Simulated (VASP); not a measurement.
# Mn2NiBr4 (Fd-3m) in VASP: single point with LDA

Aim: the single point of Mn2NiBr4 with LDA.

Everything below comes from runs of VASP 6.6.1. Logs are shortened: lines on timing, memory, paths and dates and some standing lists are left out, and cuts for length are marked.

## (1) The cell of the first run

It takes space group Fd-3m (No. 227, cubic). The conventional cell has a = 11.473 Å, b = 11.473 Å, c = 11.473 Å, α = 90.00°, β = 90.00°, γ = 90.00°. Within 3.5 Å of Br (site symmetry 3m) lie 1 Ni at 2.68 Å and 3 Mn at 2.76 Å. Ni (site symmetry -43m) has 4 Br at 2.68 Å within 3.5 Å. Within 3.6 Å of Mn (site symmetry -3m) lie 6 Br at 2.76 Å.

## (2) Single point, LDA

The input, INCAR:

```
SYSTEM = Mn2NiBr4
ALGO = Normal ; EDIFF = 1E-6
ENCUT = 520 ; ISIF = 2
ISMEAR = -1 ; LASPH = .True.
LCHARG = .False. ; LREAL = .False.
LWAVE = .False. ; NBANDS = 77
NELM = 60 ; PREC = Accurate
SIGMA = 0.1
```

The input, KPOINTS:

```
k-points
0
Gamma
  5 5 5
  0 0 0
```

The input, POSCAR:

```
Mn2NiBr4
1.0
    0.0000000000      5.7365990000      5.7365990000
    5.7365990000      0.0000000000      5.7365990000
    5.7365990000      5.7365990000      0.0000000000
Br Ni Mn
8 2 4
Direct
    0.3850000000      0.3850000000      0.3850000000
    0.4050000000      0.8650000000      0.8650000000
    0.3850000000      0.3850000000      0.8450000000
    0.8650000000      0.4050000000      0.8650000000
    0.8450000000      0.3850000000      0.3850000000
    0.8650000000      0.8650000000      0.8650000000
    0.3850000000      0.8450000000      0.3850000000
    0.8650000000      0.8650000000      0.4050000000
    0.0000000000      0.0000000000      0.0000000000
    0.2500000000      0.2500000000      0.2500000000
    0.6250000000      0.6250000000      0.6250000000
    0.1250000000      0.6250000000      0.6250000000
    0.6250000000      0.6250000000      0.1250000000
    0.6250000000      0.1250000000      0.6250000000
```

Potentials or basis: VASP PAW LDA potentials, release 64 (Br, Ni, Mn_pv).

Run with:

```bash
> cat potpaw_LDA.64/Br/POTCAR potpaw_LDA.64/Ni/POTCAR potpaw_LDA.64/Mn_pv/POTCAR > POTCAR
> mpirun -np 1 vasp_std > vasp.out
```

OUTCAR:

```text
SYSTEM = Mn2NiBr4
   EDIFF = 1E-6
   ENCUT = 520
   ISIF = 2
   ISMEAR = -1
   LASPH = .True.
   LREAL = .False.
   NELM = 60
   PREC = Accurate

 ion  position               nearest neighbor table
   1  0.385  0.385  0.385-  10 2.68  12 2.76  14 2.76  13 2.76
   2  0.405  0.865  0.865-   9 2.68  13 2.76  14 2.76  11 2.76
   3  0.385  0.385  0.845-  10 2.68  12 2.76  14 2.76  11 2.76
   4  0.865  0.405  0.865-   9 2.68  12 2.76  13 2.76  11 2.76
   5  0.845  0.385  0.385-  10 2.68  13 2.76  14 2.76  11 2.76
   6  0.865  0.865  0.865-   9 2.68  12 2.76  14 2.76  13 2.76
   7  0.385  0.845  0.385-  10 2.68  12 2.76  13 2.76  11 2.76
   8  0.865  0.865  0.405-   9 2.68  12 2.76  14 2.76  11 2.76
   9  0.000  0.000  0.000-   6 2.68   4 2.68   2 2.68   8 2.68
  10  0.250  0.250  0.250-   1 2.68   3 2.68   5 2.68   7 2.68
  11  0.625  0.625  0.625-   2 2.76   3 2.76   4 2.76   5 2.76   7 2.76   8 2.76
  12  0.125  0.625  0.625-   3 2.76   4 2.76   7 2.76   8 2.76   1 2.76   6 2.76
  13  0.625  0.625  0.125-   2 2.76   4 2.76   5 2.76   7 2.76   6 2.76   1 2.76
  14  0.625  0.125  0.625-   2 2.76   3 2.76   5 2.76   8 2.76   6 2.76   1 2.76

  LATTYP: Found a face centered cubic cell.
 ALAT       =    11.4731980000

  Lattice vectors:

 A1 = (   0.0000000000,   5.7365990000,   5.7365990000)
 A2 = (   5.7365990000,   0.0000000000,   5.7365990000)
 A3 = (   5.7365990000,   5.7365990000,   0.0000000000)

Analysis of symmetry for initial positions (statically):
=====================================================================
 Subroutine PRICEL returns:
 Original cell was already a primitive cell.

 Routine SETGRP: Setting up the symmetry group for a
 face centered cubic supercell.

 Subroutine GETGRP returns: Found 48 space group operations
 (whereof 24 operations were pure point group operations)
 out of a pool of 48 trial point group operations.

The static configuration has the point symmetry T_d .
 The point group associated with its full space group is O_h .

Analysis of symmetry for dynamics (positions and initial velocities):
=====================================================================
 Subroutine PRICEL returns:
 Original cell was already a primitive cell.

 Routine SETGRP: Setting up the symmetry group for a
 face centered cubic supercell.

 Subroutine GETGRP returns: Found 48 space group operations
 (whereof 24 operations were pure point group operations)
 out of a pool of 48 trial point group operations.

The dynamic configuration has the point symmetry T_d .
 The point group associated with its full space group is O_h .

 Subroutine INISYM returns: Found 48 space group operations
 (whereof 24 operations are pure point group operations),
 and found     1 'primitive' translations

----------------------------------------------------------------------------------------

                                     Primitive cell

  volume of cell :     377.5665

  direct lattice vectors                    reciprocal lattice vectors
     0.000000000  5.736599000  5.736599000    -0.087159657  0.087159657  0.087159657
     5.736599000  0.000000000  5.736599000     0.087159657 -0.087159657  0.087159657
     5.736599000  5.736599000  0.000000000     0.087159657  0.087159657 -0.087159657

  length of vectors
     8.112776108  8.112776108  8.112776108     0.150964954  0.150964954  0.150964954

  position of ions in fractional coordinates (direct lattice)
     0.385000000  0.385000000  0.385000000
     0.405000000  0.865000000  0.865000000
     0.385000000  0.385000000  0.845000000
     0.865000000  0.405000000  0.865000000
     0.845000000  0.385000000  0.385000000
     0.865000000  0.865000000  0.865000000
     0.385000000  0.845000000  0.385000000
     0.865000000  0.865000000  0.405000000
     0.000000000  0.000000000  0.000000000
     0.250000000  0.250000000  0.250000000
     0.625000000  0.625000000  0.625000000
     0.125000000  0.625000000  0.625000000
     0.625000000  0.625000000  0.125000000
     0.625000000  0.125000000  0.625000000

  ion indices of the primitive-cell ions
   primitive index   ion index
                 1           1
                 2           2
                 3           3
                 4           4
                 5           5
                 6           6
                 7           7
                 8           8
                 9           9
                10          10
                11          11
                12          12
                13          13
                14          14

----------------------------------------------------------------------------------------

 KPOINTS: k-points

Automatic generation of k-mesh.
 Grid dimensions read from file:
 generate k-points for:    5    5    5

 Generating k-lattice:

  Cartesian coordinates                     Fractional coordinates (reciprocal lattice)
    -0.017431931  0.017431931  0.017431931     0.200000000  0.000000000  0.000000000
     0.017431931 -0.017431931  0.017431931     0.000000000  0.200000000  0.000000000
     0.017431931  0.017431931 -0.017431931     0.000000000  0.000000000  0.200000000

  Length of vectors
     0.030192991  0.030192991  0.030192991

  Shift w.r.t. Gamma in fractional coordinates (k-lattice)
     0.000000000  0.000000000  0.000000000

 Subroutine IBZKPT returns following result:
 ===========================================

 Found     10 irreducible k-points:

 Following reciprocal coordinates:
            Coordinates               Weight
  0.000000  0.000000  0.000000      1.000000
  0.200000  0.000000  0.000000      8.000000
  0.400000  0.000000  0.000000      8.000000
  0.200000  0.200000  0.000000      6.000000
  0.400000  0.200000  0.000000     24.000000
 -0.400000  0.200000  0.000000     24.000000
 -0.200000  0.200000  0.000000     12.000000
  0.400000  0.400000  0.000000      6.000000
 -0.400000  0.400000  0.000000     12.000000
 -0.400000  0.400000  0.200000     24.000000
   k-points           NKPTS =     10   k-points in BZ     NKDIM =     10   number of bands    NBANDS=     77
   number of dos      NEDOS =    301   number of ions     NIONS =     14
   total plane-waves  NPLWV = 216000
   dimension x,y,z NGX =    60 NGY =   60 NGZ =   60
   dimension x,y,z NGXF=   120 NGYF=  120 NGZF=  120
   ions per type =               8   2   4
   NGX,Y,Z   is equivalent  to a cutoff of  12.30, 12.30, 12.30 a.u.
   NGXF,Y,Z  is equivalent  to a cutoff of  24.59, 24.59, 24.59 a.u.
 SYSTEM =  Mn2NiBr4
   PREC   = accura    normal or accurate (medium, high low for compatibility)
   ISTART =      0    job   : 0-new  1-cont  2-samecut
   ICHARG =      2    charge: 1-file 2-atom 10-const
   ISPIN  =      1    spin polarized calculation?
   LNONCOLLINEAR =      F non collinear calculations
   LSORBIT =      F    spin-orbit coupling
   LASPH  =      T    aspherical Exc in radial PAW
   ENCUT  =  520.0 eV  38.22 Ry    6.18 a.u.  15.08 15.08 15.08*2*pi/ulx,y,z
   NELM   =     60;   NELMIN=  2; NELMDL= -5     # of ELM steps
   EDIFF  = 0.1E-05   stopping-criterion for ELM
   LREAL  =      F    real-space projection
   EDIFFG = 0.1E-04   stopping-criterion for IOM
   NSW    =      0    number of steps for IOM
   IBRION =     -1    ionic relax: 0-MD 1-quasi-New 2-CG
   NFREE  =      0    steps in history (QN), initial steepest desc. (CG)
   ISIF   =      2    stress and relaxation
   ISYM   =      2    0-nonsym 1-usesym 2-fastsym
   POTIM  = 0.5000    time-step for ionic-motion
   TEBEG  =    0.0;   TEEND  =   0.0 temperature during run
   PSTRESS=    0.0 pullay stress
   NELECT =     128.0000    total number of electrons
   NUPDOWN=      -1.0000    fix difference up-down
   EMIN   =  10.00;   EMAX   =-10.00  energy-range for DOS
   EFERMI =   0.00;   METHOD = LEGACY
   ISMEAR =    -1;   SIGMA  =   0.10  broadening in eV -4-tet -1-fermi 0-gaus
   EFERMI_NEDOS =   21; number of points for ismear=-14 and -15
   IALGO  =     38    algorithm
   IMIX   =      4    mixing-type and parameters
     AMIX     =   0.40;   BMIX     =  1.00
     AMIX_MAG =   1.60;   BMIX_MAG =  1.00
  volume/ion in A,a.u.               =      26.97       182.00
  Fermi-wavevector in a.u.,A,eV,Ry     =   1.141512  2.157144 17.729054  1.303049
  Thomas-Fermi vector in A             =   2.278212
   LORBIT       =      0    0 simple, 1 ext, 2 COOP (PROOUT), +10 PAW based schemes
   GGA     = CA    functional components
   LHFCALC =     F    Hartree Fock is set to
   AEXX    =    0.0000 exact exchange contribution
   IVDW    =     0    specifies the selected vdW correction
   LEPSILON=     F    determine dielectric tensor
   LRPA    =     F    only Hartree local field effects (RPA)
 non-spin polarized calculation
  energy-cutoff  :      520.00
  volume of cell :      377.57
 maximum number of plane-waves:     10194
   NGX = 31   NGY = 31   NGZ = 31

 number of electron     128.0000057 magnetization

 Free energy of the ion-electron system (eV)
  ---------------------------------------------------
  ext. energy  EPLUGINS =         0.00000000
  ---------------------------------------------------
  free energy    TOTEN  =       -60.94195074 eV

  energy without entropy =      -59.58477901  energy(sigma->0) =      -60.26336487

 E-fermi :   2.7335     XC(G=0):  -9.1388

 val. band max:        2.7298286334   @ k =   0.4000   0.4000   0.0000
 cond. band min:       2.8315033888   @ k =  -0.4000   0.4000   0.0000
 fundamental gap:      0.1016747555
 Fermi energy:         2.7334946713

 k-point     1 :       0.0000    0.0000    0.0000
  band No.  band energies     occupation
      1     -44.4864      2.00000
      2     -44.4864      2.00000
      3     -44.4864      2.00000
      4     -44.4863      2.00000
      5     -44.4863      2.00000
      6     -44.4857      2.00000
[... 68 lines left out ...]
     75       3.3232      0.00548
     76       4.1508      0.00000
[... 709 lines left out ...]
     75       5.1004      0.00000
     76       5.3680      0.00000
 [bands above 76 left out]

------------------------ aborting loop because EDIFF is reached ----------------------------------------

  FORCE on cell =-STRESS in cart. coord.  units (eV):
  Direction    XX          YY          ZZ          XY          YZ          ZX
  --------------------------------------------------------------------------------------
  -------------------------------------------------------------------------------------
  Total      -32.8028692    -32.8028692    -32.8028692     -0.0000000      0.0000000     -0.0000000
  in kB     -139.1967003   -139.1967003   -139.1967003     -0.0000000      0.0000000     -0.0000000
  external PRESSURE =    -139.1967003 kB  Pullay stress =       0.0000000 kB

 VOLUME and BASIS-vectors are now :
 -----------------------------------------------------------------------------
  energy-cutoff  :      520.00
  volume of cell :      377.57
      direct lattice vectors                 reciprocal lattice vectors
     0.000000000  5.736599000  5.736599000    -0.087159657  0.087159657  0.087159657
     5.736599000  0.000000000  5.736599000     0.087159657 -0.087159657  0.087159657
     5.736599000  5.736599000  0.000000000     0.087159657  0.087159657 -0.087159657

 POSITION                                       TOTAL-FORCE (eV/Angst)
 -----------------------------------------------------------------------------------
      4.41718      4.41718      4.41718         0.248220      0.248220      0.248220
      9.92432      7.28548      7.28548        -0.248220      0.248220      0.248220
      7.05602      7.05602      4.41718        -0.248220     -0.248220      0.248220
      7.28548      9.92432      7.28548         0.248220     -0.248220      0.248220
      4.41718      7.05602      7.05602         0.248220     -0.248220     -0.248220
      9.92432      9.92432      9.92432        -0.248220     -0.248220     -0.248220
      7.05602      4.41718      7.05602        -0.248220      0.248220     -0.248220
      7.28548      7.28548      9.92432         0.248220      0.248220     -0.248220
      0.00000      0.00000      0.00000        -0.000000     -0.000000     -0.000000
      2.86830      2.86830      2.86830        -0.000000     -0.000000     -0.000000
      7.17075      7.17075      7.17075        -0.000000     -0.000000     -0.000000
      7.17075      4.30245      4.30245        -0.000000     -0.000000     -0.000000
      4.30245      4.30245      7.17075        -0.000000     -0.000000     -0.000000
      4.30245      7.17075      4.30245        -0.000000     -0.000000     -0.000000
 -----------------------------------------------------------------------------------
    total drift:                               -0.000000     -0.000000      0.000000

  FREE ENERGIE OF THE ION-ELECTRON SYSTEM (eV)
  ---------------------------------------------------
  free  energy   TOTEN  =       -60.9419507381 eV

  energy  without entropy=      -59.5847790110  energy(sigma->0) =      -60.26336487
```

Wall time 4.6 min (1 thread of Intel Xeon Platinum 8488C (Sapphire Rapids), shared host); peak memory 0.53 GiB.

Results:

| Property | Result |
| --- | --- |
| Free energy | -60.9420 eV |
| Pressure | -13.9 GPa |
| Largest force | 0.430 eV/Å |
| Band gap on the k mesh | zero (bands 64 and 65 overlap by 0.08 eV) |

Forces on the atoms (eV/Å):
```
Br   0.248  0.248  0.248
Br  -0.248  0.248  0.248
Br  -0.248 -0.248  0.248
Br   0.248 -0.248  0.248
Br   0.248 -0.248 -0.248
Br  -0.248 -0.248 -0.248
Br  -0.248  0.248 -0.248
Br   0.248  0.248 -0.248
Ni   0.000  0.000  0.000
Ni   0.000  0.000  0.000
Mn   0.000  0.000  0.000
Mn   0.000  0.000  0.000
Mn   0.000  0.000  0.000
Mn   0.000  0.000  0.000
```

Caveat: the cell stands under tension; the run has no spin polarisation; semilocal functionals often make such compounds metallic where correlation or magnetic order opens a gap, which also shifts bond lengths.
